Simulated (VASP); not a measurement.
Write the native input for VASP 6.6.1 that does the following.

- Task: single point
- Functional: PBE
- Potentials or basis: VASP PAW PBE potentials, release 64 (F, S, K_sv)
- Cutoff: 520 eV
- k mesh: 4 × 4 × 4
- Occupations: gaussian, width 0.01 eV
- Spin: no spin polarisation
- Dipole correction: no
- Further INCAR settings: ALGO = Normal; EDIFF = 1e-06; NBANDS = 28

The structure of K3SF lies in POSCAR:

```
K3SF
1.0
    6.0088306490      0.0000000000      0.0000000000
    0.0000000000      6.0088306490      0.0000000000
    0.0000000000      0.0000000000      6.0088306490
F S K
1 1 3
Direct
    0.0000000000      0.0000000000      0.0000000000
    0.5000000000      0.5000000000      0.5000000000
    0.5000000000      0.5000000000      0.0000000000
    0.5000000000      0.0000000000      0.5000000000
    0.0000000000      0.5000000000      0.5000000000
```

The input as run:

INCAR

```
SYSTEM = K3SF
PREC = Accurate
ENCUT = 520
EDIFF = 1E-6
ISMEAR = 0
SIGMA = 0.01
LREAL = .False.
LASPH = .True.
NELM = 60
ALGO = Normal
ISIF = 2
LWAVE = .False.
LCHARG = .False.
GGA = PE
NBANDS = 28
```

KPOINTS

```
Automatic mesh
0
Gamma
  4 4 4
  0 0 0
```

Potentials or basis: VASP PAW PBE potentials, release 64 (F, S, K_sv).

Launch:

```console
$ cat potpaw_PBE.64/F/POTCAR potpaw_PBE.64/S/POTCAR potpaw_PBE.64/K_sv/POTCAR > POTCAR
$ mpirun -np 1 vasp_std > vasp.out
```

It gave:

```
Pressure               : -0.3 GPa
Band gap on the k mesh : 1.89 eV
```

Run time: 93 s on 1 thread of Intel Xeon 8481C, on a shared host, peak memory 0.33 GiB.
